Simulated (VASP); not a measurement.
Write the native input for VASP 6.6.1 that does the following.

| Property | Result |
| --- | --- |
| Task | electric field gradients |
| Functional | PBE |
| Potentials or basis | VASP PAW PBE potentials, release 64 (Fe) |
| Cutoff | 520 eV |
| k mesh | 18 × 18 × 18 |
| Occupations | fermi-dirac, width 0.03 eV |
| Spin | collinear spin, ferromagnetic start |
| Starting moments | [3.0] μB |
| Dipole correction | no |
| Further INCAR settings | ALGO = Normal; EDIFF = 1e-08; NBANDS = 14 |

The structure of Fe lies in POSCAR:

```
Fe
1.0
    2.3835230617      0.0000000000      0.0000000000
    0.0000000000      2.3835230617      0.0000000000
    0.0000000000      0.0000000000      2.3835230617
Fe
1
Direct
    0.0000000000      0.0000000000      0.0000000000
```

This cell differs from its parent crystal: volume scaled by 1.02.

One way to write it, as run:

INCAR

```
PREC = Accurate
ENCUT = 520
EDIFF = 1E-8
ISMEAR = -1
SIGMA = 0.03
LREAL = F
LASPH = T
NELM = 150
ALGO = Normal
ISIF = 2
LWAVE = F
LCHARG = F
ISPIN = 2
MAGMOM = 3
LORBIT = 11
LMAXMIX = 4
GGA = PE
LEFG = T
NBANDS = 14
```

KPOINTS

```
Automatic mesh
0
Gamma
  18 18 18
```

Potentials or basis: VASP PAW PBE potentials, release 64 (Fe).

Command:

```sh
$ cat potpaw_PBE.64/Fe/POTCAR > POTCAR
$ mpirun -np 1 vasp_std > vasp.out
```

It gave:

| Item | Value |
| --- | --- |
| Pressure | -2.7 GPa |
| Net moment | 2.41 μB per cell |
| Site moments | Fe +2.40 μB |
| Valence electrons inside the program's atomic spheres | Fe 7.14 |

Caveat: without QUAD_EFG the Cq values of the log hold for a quadrupole moment of 1 mb, not for the nuclei.

Wall time 100 s on 1 thread of Intel Xeon 8259CL, on a shared host, peak memory 0.17 GiB.
